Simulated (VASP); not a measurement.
Input of a VASP 6.6.1 run:

Contents of INCAR:

```
SYSTEM = In14GaP16
PREC     = Accurate       ! precision mode
ENCUT    = 400            ! plane-wave cutoff, eV
EDIFF    = 1E-6           ! SCF threshold, eV
ISMEAR   = -1             ! smearing method
SIGMA    = 0.01           ! smearing width, eV
LREAL    = Auto         
LASPH    = .True.         ! aspherical terms in the spheres
NELM     = 120            ! most SCF steps
ALGO     = Normal         ! electronic algorithm
ISIF     = 2              ! what is computed and relaxed
LWAVE    = .False.        ! write WAVECAR
LCHARG   = .False.        ! write CHGCAR
GGA      = PE             ! functional
NBANDS   = 158            ! bands
NELECT   = 278.0        
GGA_COMPAT= .False.
```

The input KPOINTS:

```
Automatic mesh
0
Gamma
  1 1 1
  0.25 0.25 0.25
```

The input POSCAR:

```
In14GaP16
1.0
   -5.9082634700      5.9082634700     -5.9082634700
    5.9082634700      5.9082634700      5.9082634700
    5.9082634700     -5.9082634700     -5.9082634700
Ga In P
1 14 16
Direct
    0.2570570102      0.2569389491      0.4966978425
    0.0029090086      0.2376336567      0.7462522849
    0.0036483969      0.4992595014      0.5010216196
    0.0031558111      0.7545163946      0.2398865636
    0.2377282402      0.0027835121      0.7462433231
    0.2521269499      0.4885085408      0.2568444745
    0.2375779792      0.7478648056      0.0011685517
    0.4993575292      0.0035333128      0.5010182092
    0.4886797169      0.2520576659      0.2568708943
    0.4986378513      0.4985305688     -0.0017446106
    0.5094010915      0.7602499654      0.7623299978
    0.7545976063      0.0030151028      0.2398672915
    0.7479654360      0.2374530303      0.0011775073
    0.7603417099      0.5092257095      0.7623294116
    0.7628039304      0.7626969116      0.5105611058
    0.0004064771      0.0003058802      0.7750925883
    0.0160232345      0.2504110143      0.5002116441
    0.0007668364      0.5021225022      0.2497158394
   -0.0010002236      0.7758208427     -0.0012680976
    0.2505190796      0.0159328459      0.5002218496
    0.2303287340      0.2301959071      0.2492685561
    0.2486386560      0.4978081558      0.0032538261
    0.2509558506      0.7537210706      0.7522088075
    0.5022155914      0.0006459847      0.2497116697
    0.4979066709      0.2485287728      0.0032450997
    0.4912545044      0.4911470651      0.7408895411
    0.5010918825      0.7521208285      0.5024617149
    0.7759897939     -0.0010972763     -0.0012452264
    0.7538347901      0.2508070542      0.7522080752
    0.7522710873      0.5010167902      0.5025088084
    0.7511932481      0.7510672128      0.2493360095
```

Potentials or basis: VASP PAW PBE potentials, release 64 (Ga_d, In_d, P).

Command:

```bash
$ cat potpaw_PBE.64/Ga_d/POTCAR potpaw_PBE.64/In_d/POTCAR potpaw_PBE.64/P/POTCAR > POTCAR
$ mpirun -np 1 vasp_std > vasp.out
```

(1) Estimate the largest force.

## Answers

(1) 0.014 eV/Å.

Caveat: the k points lie up to 0.75 Å⁻¹ apart; the cell carries a net charge on a neutralising background, which shifts energy and pressure; the cell is charged against a uniform background, so pressure and absolute levels hang on convention; spin-orbit coupling is left out, which moves the levels of the heavy elements.

The PBE single point behind this (31 atoms in its input) took 5.4 min on one MPI rank of Intel Xeon (Emerald Rapids). The host was shared with other jobs, which can slow a run.
